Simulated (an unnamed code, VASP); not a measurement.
## Mo: VASP beside the unnamed code

```
Mo
1.0
     2.71014    0.00000    0.00000
    -0.90338    2.55515    0.00000
     0.00000    0.00000   20.42560
Mo
3
Cartesian
  0.0000 0.0000 8.0000
  0.9034 1.2776 10.2128
  0.0000 0.0000 12.4256
```

Alike in both runs: task single point; functional PBEsol; k mesh 13 × 13 × 1; occupations fermi-dirac, width 0.05 eV; no spin polarisation.

|  | VASP | unnamed code |
| --- | --- | --- |
| version | VASP 6.6.1 | unnamed code |
| potentials or method | VASP PAW PBE potentials, release 64 (Mo_sv), cutoff 520 eV | all-electron LAPW, scalar-relativistic |

VASP gave:

```
rms of the force components (eV/Å) : 0.294
```

Question: What did the unnamed code give for the same quantities?

Answer: rms of the force components (eV/Å): 0.305.

VASP's potentials were made for PBE, not for PBEsol. Atom by atom the forces differ by 0.010 eV/Å (rms over components). The unnamed code ran all-electron here, and VASP with PAW potentials.

Cost of the runs:

- unnamed code: 76 s of wall time on 1 thread of an Intel Xeon 6975P-C (Granite Rapids), started by `dft run input.yaml --threads 1 --pin off --max-ram 3584MiB --backend cpu --events-out ev --progress --plain --runs-dir out`.

Each time is that of a single run on a shared host, so it is rough. A time includes anything else that the run computed. The unnamed code was a development build. These times show the scale of the cost.
